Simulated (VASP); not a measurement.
Zn: single point with PBEsol+D3(BJ)

Crystal: Zn.

```
Zn
1.0
    -1.50686    1.50686    1.50686
     1.50686   -1.50686    1.50686
     1.50686    1.50686   -1.50686
Zn
1
Direct
  0.00000 0.00000 0.00000
```

This isn't the form of Zn at room conditions, which is hcp.

```
Program             : VASP 6.6.1
Task                : single point
Functional          : PBEsol
Dispersion          : D3(BJ)
Potentials or basis : VASP PAW PBE potentials, release 64 (Zn)
Cutoff              : 500 eV
k mesh              : 10 × 10 × 10
Occupations         : fermi-dirac, width 0.1 eV
Spin                : no spin polarisation
```

```
Pressure                   : 0.5 GPa
Band gap on the k mesh     : zero (bands 6 and 7 overlap by 5.14 eV)
Dispersion energy per atom : -0.400 eV
```

Levels at points of the mesh, in eV from the Fermi level:
```csv
k point,band 3,band 4,band 5,band 6,band 7,band 8,band 9,band 10
"(0.00, 0.00, 0.00)",-8.38,-8.38,-7.76,-7.76,20.74,20.74,20.74,21.51
"(0.50, 0.00, 0.00)",-7.79,-7.72,-7.35,-3.48,-1.06,11.99,13.20,16.01
"(0.50, 0.50, 0.50)",-7.45,-7.45,-7.45,4.08,4.08,4.08,8.65,8.74
```

Wall time 8.3 s on 1 thread of AMD EPYC (Zen 3), on a shared host, peak memory 0.1 GiB.

Caveat: the PAW data sets were made with another functional, which shifts forces and pressure a little.
